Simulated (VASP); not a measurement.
A run of VASP 6.6.1 is set up as follows.

INCAR

```
SYSTEM = InP
  ALGO = Normal
  EDIFF = 1E-7
  EDIFFG = -0.002
  ENCUT = 450
  GGA = PE
  GGA_COMPAT = .FALSE.
  IBRION = 2
  ISIF = 2
  ISMEAR = 0
  LASPH = .TRUE.
  LCHARG = .FALSE.
  LREAL = .FALSE.
  LWAVE = .FALSE.
  NELM = 120
  NELMIN = 4
  NSW = 60
  PREC = Accurate
  SIGMA = 0.02
```

Contents of KPOINTS:

```
k-points
0
G
  9 9 9
  0 0 0
```

POSCAR

```
InP
1.0
    0.0470396208      2.9818992043      2.9818992043
    2.9818992043      0.0470396208      2.9818992043
    2.9818992043      2.9818992043      0.0470396208
In P
1 1
Direct
    0.0013042067      0.0013042067      0.0013042067
    0.2486957933      0.2486957933      0.2486957933
```

Potentials or basis: VASP PAW PBE potentials, release 64 (In_d, P).

The run is started by

```sh
$ cat potpaw_PBE.64/In_d/POTCAR potpaw_PBE.64/P/POTCAR > POTCAR
$ mpirun -np 1 vasp_std > vasp.out
```

(1) Predict the band gap on the k mesh.

(2) Estimate the energy gained by relaxing.

Answers

(1) 0.49 eV, direct.

(2) 0.0 meV/atom.

Caveat: the cell differs from its parent crystal (strained cell); spin-orbit coupling is left out, which moves the levels of the heavy elements.

Run time: the PBE relaxation behind this (2 atoms in its input) took 61 s (wall time) on one MPI rank of AMD EPYC 7R13. The host was shared with other jobs, which can slow a run.
